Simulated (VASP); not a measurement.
# TiB2 (AlB2 type) (P6/mmm) in VASP: further runs

TiB2 (AlB2 type) is run at these levels: LDA; tasks: single point.

Program: VASP 6.6.1. These are calculated values, not measurements. Logs are shortened: lines on timing, memory, paths and dates and some standing lists are left out, and cuts for length are marked.

### Step 1. The cell of the first run

The structure is hexagonal, space group P6/mmm (No. 191). The conventional cell has a = 2.593 Å, b = 2.593 Å, c = 2.612 Å, α = 90.00°, β = 90.00°, γ = 120.00°. Ti (site symmetry 6/mmm) has 12 B at 1.99 Å and 8 Ti at 2.59 to 2.61 Å within 2.7 Å. Within 2.0 Å of B (site symmetry -6m2) lie 3 B at 1.50 Å and 6 Ti at 1.99 Å.

### Step 2. Single point, LDA (5.07 Å³/atom)

Input file POSCAR:

```
TiB2
1.0
    2.5929954203      0.0000000000      0.0000000000
   -1.2964977101      2.2455999059      0.0000000000
    0.0000000000      0.0000000000      2.6117705725
Ti B
1 2
Direct
    0.0000000000      0.0000000000      0.0000000000
    0.3333333333      0.6666666667      0.5000000000
    0.6666666667      0.3333333333      0.5000000000
```

Input file INCAR.step1:

```
PREC     = Accurate       # precision mode
ENCUT    = 520            # plane-wave cutoff, eV
EDIFF    = 1E-6           # SCF threshold, eV
ISMEAR   = -1             # smearing method
SIGMA    = 0.1            # smearing width, eV
LREAL    = False          # projectors in reciprocal space
LASPH    = True           # aspherical terms in the spheres
NELM     = 60             # most SCF steps
ALGO     = Normal         # electronic algorithm
ISIF     = 2              # what is computed and relaxed
LWAVE    = False          # write WAVECAR
LCHARG   = True           # write CHGCAR
LMAXMIX  = 4              # l up to which the mixer works
NBANDS   = 16             # bands
```

Input file KPOINTS.step1:

```
Automatic mesh
0
Gamma
  11 11 9
```

Input file INCAR.step2:

```
PREC     = Accurate       # precision mode
ENCUT    = 520            # plane-wave cutoff, eV
EDIFF    = 1E-6           # SCF threshold, eV
ISMEAR   = -5             # smearing method
SIGMA    = 0.1            # smearing width, eV
LREAL    = False          # projectors in reciprocal space
LASPH    = True           # aspherical terms in the spheres
NELM     = 60             # most SCF steps
ALGO     = Normal         # electronic algorithm
ISIF     = 2              # what is computed and relaxed
LWAVE    = False          # write WAVECAR
LCHARG   = False          # write CHGCAR
LMAXMIX  = 4              # l up to which the mixer works
LORBIT   = 11             # projections on sites
NBANDS   = 16             # bands
NEDOS    = 2001           # points of the DOS
ICHARG   = 11             # starting density
```

Input file KPOINTS.step2:

```
Automatic mesh
0
Gamma
  17 17 14
```

Potentials or basis: VASP PAW LDA potentials, release 64 (Ti_sv, B).

Launch:

```console
$ cat potpaw_LDA.64/Ti_sv/POTCAR potpaw_LDA.64/B/POTCAR > POTCAR
$ cp INCAR.step1 INCAR
$ cp KPOINTS.step1 KPOINTS
$ mpirun -np 1 vasp_std > vasp.out
$ cp INCAR.step2 INCAR
$ cp KPOINTS.step2 KPOINTS
$ mpirun -np 1 vasp_std > vasp.out
```

OUTCAR:

```text
PREC = Accurate
   ENCUT = 520
   EDIFF = 1E-6
   ISMEAR = -5
   LREAL = False
   LASPH = True
   NELM = 60
   ISIF = 2
   LORBIT = 11
   ICHARG = 11

 ion  position               nearest neighbor table
   1  0.000  0.000  0.000-   2 1.99   3 1.99   2 1.99   3 1.99   2 1.99   2 1.99   3 1.99   3 1.99
                             3 1.99   3 1.99   2 1.99   2 1.99
   2  0.333  0.667  0.500-   3 1.50   3 1.50   3 1.50   1 1.99   1 1.99   1 1.99   1 1.99   1 1.99
                             1 1.99
   3  0.667  0.333  0.500-   2 1.50   2 1.50   2 1.50   1 1.99   1 1.99   1 1.99   1 1.99   1 1.99
                             1 1.99

  LATTYP: Found a hexagonal cell.
 ALAT       =     2.5929954203
 C/A-ratio  =     1.0072407194

  Lattice vectors:

 A1 = (   2.5929954203,   0.0000000000,   0.0000000000)
 A2 = (  -1.2964977101,   2.2455999059,   0.0000000000)
 A3 = (   0.0000000000,   0.0000000000,   2.6117705725)

Analysis of symmetry for initial positions (statically):
=====================================================================
 Subroutine PRICEL returns:
 Original cell was already a primitive cell.

 Routine SETGRP: Setting up the symmetry group for a
 hexagonal supercell.

 Subroutine GETGRP returns: Found 24 space group operations
 (whereof 24 operations were pure point group operations)
 out of a pool of 24 trial point group operations.

The static configuration has the point symmetry D_6h.

Analysis of symmetry for dynamics (positions and initial velocities):
=====================================================================
 Subroutine PRICEL returns:
 Original cell was already a primitive cell.

 Routine SETGRP: Setting up the symmetry group for a
 hexagonal supercell.

 Subroutine GETGRP returns: Found 24 space group operations
 (whereof 24 operations were pure point group operations)
 out of a pool of 24 trial point group operations.

The dynamic configuration has the point symmetry D_6h.

 Subroutine INISYM returns: Found 24 space group operations
 (whereof 24 operations are pure point group operations),
 and found     1 'primitive' translations

----------------------------------------------------------------------------------------

                                     Primitive cell

  volume of cell :      15.2079

  direct lattice vectors                    reciprocal lattice vectors
     2.592995420  0.000000000  0.000000000     0.385654364  0.222657651  0.000000000
    -1.296497710  2.245599906  0.000000000     0.000000000  0.445315302  0.000000000
     0.000000000  0.000000000  2.611770573     0.000000000  0.000000000  0.382882023

  length of vectors
     2.592995420  2.592995420  2.611770573     0.445315302  0.445315302  0.382882023

  position of ions in fractional coordinates (direct lattice)
     0.000000000  0.000000000  0.000000000
     0.333333333  0.666666667  0.500000000
     0.666666667  0.333333333  0.500000000

  ion indices of the primitive-cell ions
   primitive index   ion index
                 1           1
                 2           2
                 3           3

----------------------------------------------------------------------------------------

 KPOINTS: Automatic mesh

Automatic generation of k-mesh.
 Grid dimensions read from file:
 generate k-points for:   17   17   14

 Generating k-lattice:

  Cartesian coordinates                     Fractional coordinates (reciprocal lattice)
     0.022685551  0.013097509  0.000000000     0.058823529  0.000000000  0.000000000
     0.000000000  0.026195018  0.000000000     0.000000000  0.058823529  0.000000000
     0.000000000  0.000000000  0.027348716     0.000000000  0.000000000  0.071428571

  Length of vectors
     0.026195018  0.026195018  0.027348716

  Shift w.r.t. Gamma in fractional coordinates (k-lattice)
     0.000000000  0.000000000  0.000000000

 TETIRR: Found   4165 inequivalent tetrahedra from    24276

 Subroutine IBZKPT returns following result:
 ===========================================

 Found    264 irreducible k-points:

 Following reciprocal coordinates:
            Coordinates               Weight
  0.000000  0.000000  0.000000      1.000000
  0.058824  0.000000  0.000000      6.000000
  0.117647  0.000000  0.000000      6.000000
  0.176471  0.000000  0.000000      6.000000
  0.235294  0.000000  0.000000      6.000000
  0.294118 -0.000000  0.000000      6.000000
[... 16 lines left out ...]
  0.411765  0.117647  0.000000     12.000000
  0.176471  0.176471  0.000000      6.000000
 [... further k-points ...]
   k-points           NKPTS =    264   k-points in BZ     NKDIM =    264   number of bands    NBANDS=     16
   number of dos      NEDOS =   2001   number of ions     NIONS =      3
   total plane-waves  NPLWV =   8000
   dimension x,y,z NGX =    20 NGY =   20 NGZ =   20
   dimension x,y,z NGXF=    40 NGYF=   40 NGZF=   40
   ions per type =               1   2
   NGX,Y,Z   is equivalent  to a cutoff of  12.82, 12.82, 12.73 a.u.
   NGXF,Y,Z  is equivalent  to a cutoff of  25.65, 25.65, 25.46 a.u.
 SYSTEM =  unknown system
   PREC   = accura    normal or accurate (medium, high low for compatibility)
   ISTART =      0    job   : 0-new  1-cont  2-samecut
   ICHARG =     11    charge: 1-file 2-atom 10-const
   ISPIN  =      1    spin polarized calculation?
   LNONCOLLINEAR =      F non collinear calculations
   LSORBIT =      F    spin-orbit coupling
   LASPH  =      T    aspherical Exc in radial PAW
   ENCUT  =  520.0 eV  38.22 Ry    6.18 a.u.   4.82  4.82  4.86*2*pi/ulx,y,z
   NELM   =     60;   NELMIN=  2; NELMDL=  0     # of ELM steps
   EDIFF  = 0.1E-05   stopping-criterion for ELM
   LREAL  =      F    real-space projection
   EDIFFG = 0.1E-04   stopping-criterion for IOM
   NSW    =      0    number of steps for IOM
   IBRION =     -1    ionic relax: 0-MD 1-quasi-New 2-CG
   NFREE  =      0    steps in history (QN), initial steepest desc. (CG)
   ISIF   =      2    stress and relaxation
   ISYM   =      2    0-nonsym 1-usesym 2-fastsym
   POTIM  = 0.5000    time-step for ionic-motion
   TEBEG  =    0.0;   TEEND  =   0.0 temperature during run
   PSTRESS=    0.0 pullay stress
   NELECT =      18.0000    total number of electrons
   NUPDOWN=      -1.0000    fix difference up-down
   EMIN   =  10.00;   EMAX   =-10.00  energy-range for DOS
   EFERMI =   0.00;   METHOD = LEGACY
   ISMEAR =    -5;   SIGMA  =   0.10  broadening in eV -4-tet -1-fermi 0-gaus
   EFERMI_NEDOS =   21; number of points for ismear=-14 and -15
   IALGO  =     38    algorithm
   IMIX   =      4    mixing-type and parameters
     AMIX     =   0.40;   BMIX     =  1.00
     AMIX_MAG =   1.60;   BMIX_MAG =  1.00
  volume/ion in A,a.u.               =       5.07        34.21
  Fermi-wavevector in a.u.,A,eV,Ry     =   1.731713  3.272463 40.801564  2.998830
  Thomas-Fermi vector in A             =   2.806027
   LORBIT       =     11    0 simple, 1 ext, 2 COOP (PROOUT), +10 PAW based schemes
   GGA     = CA    functional components
   LHFCALC =     F    Hartree Fock is set to
   AEXX    =    0.0000 exact exchange contribution
   IVDW    =     0    specifies the selected vdW correction
   LEPSILON=     F    determine dielectric tensor
   LRPA    =     F    only Hartree local field effects (RPA)
 non-spin polarized calculation
 Fermi weights with tetrahedron method with Bloechl corrections
  energy-cutoff  :      520.00
  volume of cell :       15.21
 maximum number of plane-waves:       424
 NGX is ok and might be reduce to    20

 number of electron      17.9999999 magnetization

 Free energy of the ion-electron system (eV)
  ---------------------------------------------------
  ext. energy  EPLUGINS =         0.00000000
  ---------------------------------------------------
  free energy    TOTEN  =       -20.34859894 eV

  energy without entropy =      -20.34859894  energy(sigma->0) =      -20.34859894

 E-fermi :  16.7464     XC(G=0): -15.6743

 val. band max:       16.8527046255   @ k =   0.0000   0.0000   0.1429
 cond. band min:      16.2502603408   @ k =   0.1765   0.1765   0.1429
 fundamental gap:     -0.6024442847
 Fermi energy:        16.7464081621

 k-point     1 :       0.0000    0.0000    0.0000
  band No.  band energies     occupation
      1     -38.4199      2.00000
      2     -14.9918      2.00000
      3     -14.2260      2.00000
      4     -14.2260      2.00000
      5       1.4204      2.00000
      6      12.1822      2.00000
[... 8 lines left out ...]
     15      25.1700      0.00000
     16      27.4593      0.00000

 k-point     2 :       0.0588    0.0000    0.0000
  band No.  band energies     occupation
      1     -38.4070      2.00000
      2     -14.9784      2.00000
      3     -14.3045      2.00000
      4     -14.2430      2.00000
      5       1.5255      2.00000
      6      12.0151      2.00000
[... 8 lines left out ...]
     15      26.1498      0.00000
     16      27.8033      0.00000

 k-point     3 :       0.1176    0.0000    0.0000
  band No.  band energies     occupation
      1     -38.3696      2.00000
      2     -14.9401      2.00000
      3     -14.5253      2.00000
      4     -14.2914      2.00000
      5       1.8269      2.00000
      6      11.5613      2.00000
[... 8 lines left out ...]
     15      27.7091      0.00000
     16      28.7036      0.00000

 k-point     4 :       0.1765    0.0000    0.0000
  band No.  band energies     occupation
      1     -38.3124      2.00000
      2     -14.8816      2.00000
      3     -14.8495      2.00000
      4     -14.3639      2.00000
      5       2.2873      2.00000
      6      10.9317      2.00000
[... 8 lines left out ...]
     15      28.9101      0.00000
     16      29.4835      0.00000
[... 324 lines left out ...]
 k-point    22 :       0.3529    0.1176    0.0000
  band No.  band energies     occupation
      1     -38.0362      2.00000
      2     -16.1010      2.00000
      3     -14.8501      2.00000
      4     -14.6013      2.00000
      5       4.9605      2.00000
      6       8.4907      2.00000
[... 8 lines left out ...]
     15      29.9513      0.00000
     16      33.3451      0.00000

 k-point    23 :       0.4118    0.1176    0.0000
  band No.  band energies     occupation
      1     -38.0104      2.00000
      2     -16.2084      2.00000
      3     -14.8916      2.00000
      4     -14.5753      2.00000
      5       5.3385      2.00000
      6       8.1772      2.00000
[... 8 lines left out ...]
     15      30.0378      0.00000
     16      33.5607      0.00000

 k-point    24 :       0.1765    0.1765    0.0000
  band No.  band energies     occupation
      1     -38.1527      2.00000
      2     -15.5588      2.00000
      3     -14.7191      2.00000
      4     -14.6986      2.00000
      5       3.6978      2.00000
      6       9.6554      2.00000
[... 8 lines left out ...]
     15      31.5491      0.00000
     16      32.4138      0.00000

 [... further k-points ...]
[... 5 lines left out ...]
  --------------------------------------------------------------------------------------
  -------------------------------------------------------------------------------------
  Total       31.3863581     31.3863581     31.3018774      0.0000000      0.0000000      0.0000000
  in kB     3306.6052590   3306.6052591   3297.7050807      0.0000001      0.0000000      0.0000000
  external PRESSURE =    3303.6385329 kB  Pullay stress =       0.0000000 kB

 VOLUME and BASIS-vectors are now :
 -----------------------------------------------------------------------------
  energy-cutoff  :      520.00
  volume of cell :       15.21
      direct lattice vectors                 reciprocal lattice vectors
     2.592995420  0.000000000  0.000000000     0.385654364  0.222657651  0.000000000
    -1.296497710  2.245599906  0.000000000     0.000000000  0.445315302  0.000000000
     0.000000000  0.000000000  2.611770573     0.000000000  0.000000000  0.382882023

 POSITION                                       TOTAL-FORCE (eV/Angst)
 -----------------------------------------------------------------------------------
      0.00000      0.00000      0.00000        -0.000000      0.000000      0.000000
     -0.00000      1.49707      1.30589        -0.000000      0.000000      0.000000
      1.29650      0.74853      1.30589         0.000000     -0.000000      0.000000
 -----------------------------------------------------------------------------------
    total drift:                               -0.000000      0.000000      0.000000

  FREE ENERGIE OF THE ION-ELECTRON SYSTEM (eV)
  ---------------------------------------------------
  free  energy   TOTEN  =       -20.3485989371 eV

  energy  without entropy=      -20.3485989371  energy(sigma->0) =      -20.34859894

 total charge

# of ion       s       p       d       tot
------------------------------------------
    1        2.354   6.624   3.035  12.013
    2        0.895   1.959   0.000   2.853
    3        0.895   1.959   0.000   2.853
--------------------------------------------------
tot          4.144  10.541   3.035  17.720
```

It took 64 s on 1 thread of Intel Xeon 8259CL, shared host; peak memory 0.17 GiB.

What came out:

| Property | Result |
| --- | --- |
| Valence electrons inside the program's atomic spheres | Ti 12.01; B 2.85 |

Caveat: tetrahedron occupations give inexact forces and stress in metals.

[end of part 1 of 2]
